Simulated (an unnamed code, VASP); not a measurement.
Two plane-wave programs on Co

File INCAR:

```
  PREC = Accurate
  ENCUT = 520
  EDIFF = 1E-7
  ISMEAR = -1
  SIGMA = 0.05
  LREAL = F
  LASPH = T
  NELM = 150
  ALGO = Normal
  ISIF = 2
  LWAVE = F
  LCHARG = F
  ISPIN = 2
  MAGMOM = 1.546
  LORBIT = 11
  LMAXMIX = 4
  GGA = CA
  NBANDS = 14
```

Contents of KPOINTS:

```
Automatic mesh
0
Gamma
  16 16 16
```

POSCAR

```
Co
1.0
    2.3418951886      0.0000000000      0.0000000000
    0.0000000000      2.3418951886      0.0000000000
    0.0000000000      0.0000000000      2.3418951886
Co
1
Direct
    0.0000000000      0.0000000000      0.0000000000
```

Input for the unnamed code:

```yaml
crystal:
  lattice:
    - [2.3418951886, 0.0, 0.0]
    - [0.0, 2.3418951886, 0.0]
    - [0.0, 0.0, 2.3418951886]
  atoms:
    - { symbol: Co, position: [0.0, 0.0, 0.0], spin: 1.546 }
hamiltonian:
  xc: lda
  pseudopotentials:
    kind: paw
    paw:
      Co: "pseudopotentials/Co.paw"
basis:
  ecutwfc: 420
  fft_grid_basis: typed
kpoints:
  mp_grid: { grid: [16, 16, 16], shift: [0, 0, 0] }
magnetization:
  spin_polarized: true
scf:
  occupations: { method: fermi_dirac, width: 0.05 }
  lower_state_search: "off"
output:
  stress: true
```

Alike in both runs: task single point; functional LDA; k mesh 16 × 16 × 16; occupations fermi-dirac, width 0.05 eV; collinear spin.

|  | VASP | unnamed code |
| --- | --- | --- |
| version | VASP 6.6.1 | unnamed code |
| potentials or method | VASP PAW LDA potentials, release 64 (Co), cutoff 520 eV | plane waves (420 eV) with PAW, scalar-relativistic |
| valence electrons in the cell | 9 | 17 |

The unnamed code gave:

* pressure (GPa): -15.3
* net moment per atom (μB): 1.79
* size of the moment on the site where the two differ most (μB): 1.79

What did VASP give for the same quantities?

Pressure (GPa): -16.6; net moment per atom (μB): 1.71; size of the moment on the site where the two differ most (μB): 1.71.

LDA's correlation is that of Perdew and Zunger in VASP and of Perdew and Wang (1992) in the unnamed code. Site moments also hang on the region over which each program counts them. VASP's potentials hold 9 valence electrons a cell and the unnamed code's 17, so a difference there can come from the potentials and not from the codes.

Time and hardware:

|  | unnamed code | VASP |
| --- | --- | --- |
| wall time | 2.8 s | not given |
| run on | 2 threads | 1 core |
| processor | Arm Neoverse V2 | Intel Xeon Platinum 8259CL (Skylake/Cascade Lake) |
| launch command | not recorded | `mpirun -np 1 vasp_std > vasp.out` |

Each time is that of a single run on a shared host, so it is rough. A run may also have computed things that aren't shown. The unnamed code was a development build. These times show the scale of the cost.
